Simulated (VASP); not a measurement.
A run of VASP 6.6.1 is set up as follows.

Contents of INCAR:

```
SYSTEM = Au
PREC     = Accurate       ! precision mode
ENCUT    = 500            ! plane-wave cutoff, eV
EDIFF    = 1E-7           ! SCF threshold, eV
ISMEAR   = 1              ! smearing method
SIGMA    = 0.05           ! smearing width, eV
LREAL    = .FALSE.        ! projectors in reciprocal space
LASPH    = .TRUE.         ! aspherical terms in the spheres
NELM     = 120            ! most SCF steps
ALGO     = Normal         ! electronic algorithm
ISIF     = 8              ! what is computed and relaxed
LWAVE    = .FALSE.        ! write WAVECAR
LCHARG   = .FALSE.        ! write CHGCAR
IBRION   = 2              ! ionic algorithm
NSW      = 60             ! ionic steps
EDIFFG   = -0.02          ! ionic threshold
GGA_COMPAT= .FALSE.      
NELMIN   = 4
```

The input KPOINTS:

```
Automatic mesh
0
G
  11 11 11
  0 0 0
```

The input POSCAR:

```
Au
1.0
    0.0000000000      2.0350000000      2.0350000000
    2.0350000000      0.0000000000      2.0350000000
    2.0350000000      2.0350000000      0.0000000000
Au
1
Direct
    0.0000000000      0.0000000000      0.0000000000
```

Potentials or basis: VASP PAW LDA potentials, release 64 (Au).

Run with:

```sh
$ cat potpaw_LDA.64/Au/POTCAR > POTCAR
$ mpirun -np 1 vasp_std > vasp.out
```

**Question.** What does it give for the relaxed volume?

**Answer.** 16.63 Å³/atom.

**Question.** Predict the relaxed cell.

**Answer.** a = 2.865 Å, b = 2.865 Å, c = 2.865 Å, α = 60.00°, β = 60.00°, γ = 60.00°.

**Question.** What does it give for the space group after relaxing (to 0.1 Å)?

**Answer.** Fm-3m (No. 225).

Final structure:
```
Au
1.0
     0.00000    2.02582    2.02582
     2.02582    0.00000    2.02582
     2.02582    2.02582    0.00000
Au
1
Direct
  0.00000 0.00000 0.00000
```

 LDA usually gives volumes a few per cent too small.

Run time: the LDA cell relaxation behind this took 8.2 s on one MPI rank of Intel Xeon 8481C. The host was shared, so the time is rough.
